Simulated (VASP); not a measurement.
A run of VASP 6.6.1 is set up as follows.

Contents of INCAR:

```
SYSTEM = MgO
  PREC = Accurate
  ENCUT = 520
  EDIFF = 1E-6
  ISMEAR = 0
  SIGMA = 0.05
  LREAL = .False.
  LASPH = .True.
  NELM = 120
  ALGO = Normal
  ISIF = 2
  LWAVE = .False.
  LCHARG = .False.
  LDIPOL = .True.
  IDIPOL = 3
  DIPOL = 0.5 0.5 0.371
  GGA = PE
  IVDW = 12
  NBANDS = 16
  GGA_COMPAT = .False.
  NELMDL = -8
```

Contents of KPOINTS:

```
regular mesh
0
Gamma
  9 9 1
  0 0 0
```

The input POSCAR:

```
MgO
1.0
    3.2945171183      0.0000000000      0.0000000000
   -1.6472585592      2.8531355176      0.0000000000
    0.0000000000      0.0000000000     17.5000000000
Mg O
2 2
Direct
    0.3333333333      0.6666666667      0.2571428571
    0.5000000000      1.0000000000      0.4857142857
    0.6666666667      0.3333333333      0.2571428571
    0.8333333333      0.6666666667      0.4857142857
```

Potentials or basis: VASP PAW PBE potentials, release 64 (Mg, O).

Command:

```console
$ cat potpaw_PBE.64/Mg/POTCAR potpaw_PBE.64/O/POTCAR > POTCAR
$ mpirun -np 1 vasp_std > vasp.out
```

(1) Estimate the band gap on the k mesh.

(2) Predict the largest force.

(3) What does it give for the dispersion energy per atom?

## Answers

(1) 2.93 eV (least direct gap 3.32 eV).

(2) 0.093 eV/Å.

(3) -0.108 eV.

Caveat: the cell differs from its parent crystal (layers slid over each other).

The PBE+D3(BJ) single point behind this (4 atoms in its input) needed 2.3 min (wall time) on one MPI rank of Intel Xeon 8481C. The host was shared with other jobs.
